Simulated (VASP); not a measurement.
Ag:

```
CELL_PARAMETERS angstrom
1.47305 0.85046 7.20465
-1.47305 0.85046 7.20465
0.00000 -1.70093 7.20465
ATOMIC_POSITIONS crystal
Ag 0.22228 0.22228 0.22228
Ag 0.77772 0.77772 0.77772
Ag 0.00000 0.00000 0.00000
```

| Item | Value |
| --- | --- |
| Program | VASP 6.6.1 |
| Task | relaxation of cell and atoms |
| Functional | PBEsol |
| Potentials or basis | VASP PAW PBE potentials, release 64 (Ag) |
| Cutoff | 600 eV |
| k mesh | 10 × 10 × 10 |
| Occupations | fermi-dirac, width 0.05 eV |
| Spin | no spin polarisation |

At the start: pressure -7.3 GPa; volume 18.05 Å³/atom.

**Question.** Where does the relaxation end?

**Answer.** Over 7 steps the energy falls by 34.3 meV/atom and the volume is 16.69 Å³/atom (-7.6 %); space group R-3m (No. 166, to 0.1 Å) before and after.

Step by step:
| step | energy change (eV) | largest force (eV/Å) | pressure (GPa) | volume (Å³) |
| --- | --- | --- | --- | --- |
| 1 | 0.0000 | 0.0021 | -7.34 | 54.15 |
| 2 | -0.0664 | 0.0092 | 5.77 | 47.93 |
| 3 | -0.1028 | 0.0053 | -0.01 | 50.07 |
| 4 | -0.1027 | 0.0053 | 0.14 | 49.99 |
| 5 | -0.1029 | 0.0034 | -0.07 | 50.09 |
| 6 | -0.1029 | 0.0028 | -0.13 | 50.11 |
| 7 | -0.1030 | 0.0013 | 0.01 | 50.06 |

Final structure:
```
Ag
1.0
     1.43796    0.83021    6.98849
    -1.43796    0.83021    6.98849
     0.00000   -1.66042    6.98849
Ag
3
Direct
  0.22231 0.22231 0.22231
  0.77769 0.77769 0.77769
  0.00000 0.00000 0.00000
```

Caveat: the PAW data sets were made with another functional, which shifts forces and pressure a little.

Cost: the PBEsol cell relaxation behind this (3 atoms in its input) took 57 min of wall time on one MPI rank of Intel Xeon Platinum 8259CL (Skylake/Cascade Lake). The command was `mpirun -np 1 vasp_std > vasp.out`. The host was shared with other jobs, which can slow a run.
